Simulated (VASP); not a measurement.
# NiO2 (C2/m) in VASP: a series of runs, part 4 of 4

VASP 6.6.1. Earlier steps stand in the parts before.

## (6) Single point, r2SCAN, collinear spin, ferromagnetic start

This run uses another cell than the first one, of 10.35 Å³/atom.

POSCAR reads:

```
NiO2
1.0
    2.4377000000     -1.4070500000      0.0000000000
    2.4377000000      1.4070500000      0.0000000000
   -1.6073200000      0.0000000000      4.5253100000
Ni O
1 2
Direct
    0.0000000000      0.0000000000      0.0000000000
    0.7380000000      0.7380000000      0.2310000000
    0.2620000000      0.2620000000      0.7690000000
```

INCAR.step1 reads:

```
SYSTEM = NiO2
PREC     = Accurate       ! precision mode
ENCUT    = 660            ! plane-wave cutoff, eV
ISMEAR   = 0              ! smearing method
SIGMA    = 0.1            ! smearing width, eV
LREAL    = .FALSE.        ! projectors in reciprocal space
LASPH    = .TRUE.         ! aspherical terms in the spheres
NELM     = 200            ! most SCF steps
ISPIN    = 2              ! spin polarisation
MAGMOM   = 2 0 0          ! initial moments
LMAXMIX  = 4              ! l up to which the mixer works
NBANDS   = 22             ! bands
GGA      = PE             ! functional
ALGO     = Normal         ! electronic algorithm
EDIFF    = 1E-5           ! SCF threshold, eV
LWAVE    = .TRUE.         ! write WAVECAR
LCHARG   = .FALSE.        ! write CHGCAR
GGA_COMPAT= .FALSE.
```

INCAR.step2 reads:

```
SYSTEM = NiO2
PREC     = Accurate       ! precision mode
ENCUT    = 660            ! plane-wave cutoff, eV
EDIFF    = 1E-6           ! SCF threshold, eV
ISMEAR   = 0              ! smearing method
SIGMA    = 0.1            ! smearing width, eV
LREAL    = .FALSE.        ! projectors in reciprocal space
LASPH    = .TRUE.         ! aspherical terms in the spheres
NELM     = 200            ! most SCF steps
ALGO     = Normal         ! electronic algorithm
ISIF     = 2              ! what is computed and relaxed
LWAVE    = .FALSE.        ! write WAVECAR
LCHARG   = .FALSE.        ! write CHGCAR
ISPIN    = 2              ! spin polarisation
MAGMOM   = 2 0 0          ! initial moments
LORBIT   = 11             ! projections on sites
LMAXMIX  = 4              ! l up to which the mixer works
METAGGA  = R2SCAN         ! meta-GGA
LMIXTAU  = .TRUE.       
NBANDS   = 22             ! bands
ISTART   = 1            
GGA_COMPAT= .FALSE.
```

KPOINTS reads:

```
Automatic mesh
0
G
  8 8 4
  0 0 0
```

Potentials or basis: VASP PAW PBE potentials, release 64 (Ni, O).

The run is started by

```bash
cat potpaw_PBE.64/Ni/POTCAR potpaw_PBE.64/O/POTCAR > POTCAR
cp INCAR.step1 INCAR
mpirun -np 1 vasp_std > vasp.out
cp INCAR.step2 INCAR
mpirun -np 1 vasp_std > vasp.out
```

OUTCAR:

```text
SYSTEM = NiO2
   PREC = Accurate
   ENCUT = 660
   EDIFF = 1E-6
   ISMEAR = 0
   LREAL = .FALSE.
   LASPH = .TRUE.
   NELM = 200
   ISIF = 2
   ISPIN = 2
   LORBIT = 11
   METAGGA = R2SCAN
   ISTART = 1

 ion  position               nearest neighbor table
   1  0.000  0.000  0.000-   2 1.92   2 1.92   3 1.92   3 1.92   2 1.95   3 1.95
   2  0.738  0.738  0.231-   1 1.92   1 1.92   1 1.95
   3  0.262  0.262  0.769-   1 1.92   1 1.92   1 1.95

  LATTYP: Found a base centered monoclinic cell.
 ALAT       =     4.8754000000
 B/A-ratio  =     0.5772039217
 C/A-ratio  =     0.9850025761
 COS(beta)  =    -0.3346992424

  Lattice vectors:

 A1 = (   2.4377000000,  -1.4070500000,   0.0000000000)
 A2 = (   2.4377000000,   1.4070500000,   0.0000000000)
 A3 = (  -1.6073200000,   0.0000000000,   4.5253100000)

Analysis of symmetry for initial positions (statically):
=====================================================================
 Subroutine PRICEL returns:
[... 1399 lines left out ...]

 [... further k-points ...]

------------------------ aborting loop because EDIFF is reached ----------------------------------------

  FORCE on cell =-STRESS in cart. coord.  units (eV):
  Direction    XX          YY          ZZ          XY          YZ          ZX
  --------------------------------------------------------------------------------------
  -------------------------------------------------------------------------------------
  Total       -3.2084238     -2.9255173     -4.1763513      0.0000000      0.0000000      0.4890566
  in kB     -165.5900339   -150.9889418   -215.5457624      0.0000000      0.0000000     25.2407088
  external PRESSURE =    -177.3749127 kB  Pullay stress =       0.0000000 kB

 VOLUME and BASIS-vectors are now :
 -----------------------------------------------------------------------------
  energy-cutoff  :      660.00
  volume of cell :       31.04
      direct lattice vectors                 reciprocal lattice vectors
     2.437700000 -1.407050000  0.000000000     0.205111375 -0.355353399  0.072852383
     2.437700000  1.407050000  0.000000000     0.205111375  0.355353399  0.072852383
    -1.607320000  0.000000000  4.525310000     0.000000000  0.000000000  0.220979336

 POSITION                                       TOTAL-FORCE (eV/Angst)
 -----------------------------------------------------------------------------------
      0.00000      0.00000      0.00000         0.000000      0.000000      0.000000
      3.22675      0.00000      1.04535         0.241616     -0.000000     -2.103657
      0.04133      0.00000      3.47996        -0.241616     -0.000000      2.103657
 -----------------------------------------------------------------------------------
    total drift:                                0.000000      0.000000     -0.000000

  FREE ENERGIE OF THE ION-ELECTRON SYSTEM (eV)
  ---------------------------------------------------
  free  energy   TOTEN  =       -26.2008677711 eV

  energy  without entropy=      -26.2008677711  energy(sigma->0) =      -26.20086777

 total charge

# of ion       s       p       d       tot
------------------------------------------
    1        0.464   0.700   8.111   9.276
    2        1.595   3.294   0.000   4.889
    3        1.595   3.294   0.000   4.889
--------------------------------------------------
tot          3.655   7.288   8.111  19.054

 magnetization (x)

# of ion       s       p       d       tot
------------------------------------------
    1        0.000   0.000   0.000   0.000
    2       -0.000  -0.000   0.000  -0.000
    3       -0.000  -0.000   0.000  -0.000
--------------------------------------------------
tot          0.000  -0.000   0.000   0.000
```

OUTCAR.step1:

```text
SYSTEM = NiO2
   PREC = Accurate
   ENCUT = 660
   ISMEAR = 0
   LREAL = .FALSE.
   LASPH = .TRUE.
   NELM = 200
[... 1449 lines left out ...]
      0.00000      0.00000      0.00000         0.000000      0.000000      0.000000
      3.22675      0.00000      1.04535         0.217453      0.000000     -1.676053
      0.04133      0.00000      3.47996        -0.217453      0.000000      1.676053
 -----------------------------------------------------------------------------------
    total drift:                                0.000000      0.000000     -0.000000

  FREE ENERGIE OF THE ION-ELECTRON SYSTEM (eV)
  ---------------------------------------------------
  free  energy   TOTEN  =       -17.2721626661 eV

  energy  without entropy=      -17.2721626652  energy(sigma->0) =      -17.27216267
```

OSZICAR.step1:

```text
N       E                     dE             d eps       ncg     rms          rms(c)
DAV:   1     0.178722284330E+03    0.17872E+03   -0.12476E+04  6984   0.142E+03
DAV:   2    -0.966195680845E+01   -0.18838E+03   -0.17170E+03  7322   0.326E+02
DAV:   3    -0.248055277970E+02   -0.15144E+02   -0.14788E+02  8000   0.937E+01
DAV:   4    -0.250218155334E+02   -0.21629E+00   -0.21583E+00  7434   0.111E+01
DAV:   5    -0.250260517529E+02   -0.42362E-02   -0.42359E-02  8142   0.158E+00    0.292E+01
DAV:   6    -0.353514037008E+02   -0.10325E+02   -0.47706E+01  8516   0.156E+02    0.555E+01
DAV:   7    -0.175036624566E+02    0.17848E+02   -0.17524E+01  8024   0.880E+01    0.136E+01
DAV:   8    -0.172307991542E+02    0.27286E+00   -0.31906E+00  9332   0.353E+01    0.506E+00
DAV:   9    -0.172773508476E+02   -0.46552E-01   -0.63129E-01  8752   0.136E+01    0.284E+00
DAV:  10    -0.172762310598E+02    0.11198E-02   -0.88506E-02  8190   0.728E+00    0.162E+00
DAV:  11    -0.172719563613E+02    0.42747E-02   -0.18223E-02  8404   0.285E+00    0.600E-01
DAV:  12    -0.172719892347E+02   -0.32873E-04   -0.28521E-03  8364   0.608E-01    0.201E-01
DAV:  13    -0.172721288904E+02   -0.13966E-03   -0.26951E-04  8772   0.332E-01    0.602E-02
DAV:  14    -0.172721583024E+02   -0.29412E-04   -0.14235E-04  8680   0.129E-01    0.226E-02
DAV:  15    -0.172721626661E+02   -0.43637E-05   -0.10431E-05  6084   0.340E-02
   1 F= -.17272163E+02 E0= -.17272163E+02  d E =-.912666E-09  mag=     0.0005
```

It took 6.3 min on 1 thread of Oxide Virtual Turin-like, shared host; peak memory 0.23 GiB.

Results:

| Quantity | Value |
| --- | --- |
| Free energy | -26.2009 eV |
| Pressure | -17.7 GPa |
| Largest force | 2.117 eV/Å |
| Band gap on the k mesh | 1.10 eV (least direct gap 1.19 eV) |
| Net moment | 0.00 μB per cell |
| Valence electrons inside the program's atomic spheres | Ni 9.28; O 4.89 |

Forces in eV/Å, atoms in the order of the input:
```
Ni   0.000  0.000  0.000
O    0.242  0.000 -2.104
O   -0.242  0.000  2.104
```

Levels at points of the mesh, in eV from the valence-band top:
Spin up:
| k point | band 7 | band 8 | band 9 | band 10 | band 11 | band 12 | band 13 | band 14 | band 15 | band 16 |
| --- | --- | --- | --- | --- | --- | --- | --- | --- | --- | --- |
| (0.00, 0.00, 0.00) | -2.05 | -0.74 | -0.54 | -0.47 | -0.13 | 2.22 | 2.36 | 8.35 | 12.07 | 16.78 |
| (0.50, 0.00, 0.00) | -1.88 | -1.78 | -1.73 | -1.68 | -1.00 | 1.70 | 2.11 | 13.43 | 14.00 | 16.24 |
| (0.50, 0.50, 0.00) | -2.03 | -1.73 | -1.69 | -1.38 | -1.12 | 2.07 | 2.38 | 12.44 | 12.99 | 16.35 |
| (0.00, 0.00, 0.50) | -2.05 | -1.87 | -0.66 | -0.56 | -0.35 | 2.27 | 2.43 | 10.17 | 11.28 | 16.89 |
| (0.50, 0.00, 0.50) | -2.01 | -1.76 | -1.73 | -1.42 | -1.15 | 2.11 | 2.27 | 12.51 | 12.98 | 16.44 |
| (0.50, 0.50, 0.50) | -1.84 | -1.73 | -1.66 | -1.64 | -0.98 | 1.62 | 2.21 | 13.47 | 13.94 | 15.92 |
Spin down:
| k point | band 7 | band 8 | band 9 | band 10 | band 11 | band 12 | band 13 | band 14 | band 15 | band 16 |
| --- | --- | --- | --- | --- | --- | --- | --- | --- | --- | --- |
| (0.00, 0.00, 0.00) | -2.05 | -0.74 | -0.54 | -0.47 | -0.13 | 2.22 | 2.36 | 8.35 | 12.07 | 16.78 |
| (0.50, 0.00, 0.00) | -1.88 | -1.78 | -1.73 | -1.68 | -1.00 | 1.70 | 2.11 | 13.43 | 14.00 | 16.24 |
| (0.50, 0.50, 0.00) | -2.03 | -1.73 | -1.69 | -1.38 | -1.12 | 2.07 | 2.38 | 12.44 | 12.99 | 16.35 |
| (0.00, 0.00, 0.50) | -2.05 | -1.87 | -0.66 | -0.56 | -0.35 | 2.27 | 2.43 | 10.17 | 11.28 | 16.89 |
| (0.50, 0.00, 0.50) | -2.01 | -1.76 | -1.73 | -1.42 | -1.15 | 2.11 | 2.27 | 12.51 | 12.98 | 16.44 |
| (0.50, 0.50, 0.50) | -1.84 | -1.73 | -1.66 | -1.64 | -0.98 | 1.62 | 2.21 | 13.47 | 13.94 | 15.92 |

Caveat: the stress differs along the axes, from -22 to -15 GPa; the moments typed at the start vanished in this run; the PAW data sets were made with another functional, which shifts forces and pressure a little.

## (7) Overview

```tsv
potentials or basis	cell	gap on the mesh (eV)	pressure (GPa)	largest force (eV/Å)
VASP PAW PBE potentials, release 64 (Ni_sv_GW, O)	a = 2.776, b = 2.776, c = 4.879 Å, angles 106.4, 106.4, 60.0°, 3 atoms, atomic positions A	1.46	-0.3	0.06
VASP PAW PBE potentials, release 64 (Ni, O)	a = 2.774, b = 2.774, c = 4.759 Å, angles 106.9, 106.9, 60.0°, 3 atoms, atomic positions B	1.37	2.1	0.13
VASP PAW PBE potentials, release 64 (Ni, O)	a = 2.778, b = 2.778, c = 5.009 Å, angles 106.0, 106.0, 60.0°, 3 atoms, atomic positions C	1.46	0.7	0.12
VASP PAW PBE potentials, release 64 (Ni, O)	a = 2.778, b = 2.778, c = 5.138 Å, angles 105.7, 105.7, 60.0°, 3 atoms, atomic positions D	1.51	0.5	0.12
```

Alike in all rows: task single point; level r2SCAN; no spin polarisation; k mesh 12 × 12 × 6; cutoff (eV) 660; smearing gaussian 0.02 eV.

Caveats: the PAW data sets were made with another functional, which shifts forces and pressure a little; the run has no spin polarisation.

Total energies depend on the potentials used, so only differences within one code and one set of settings carry meaning.
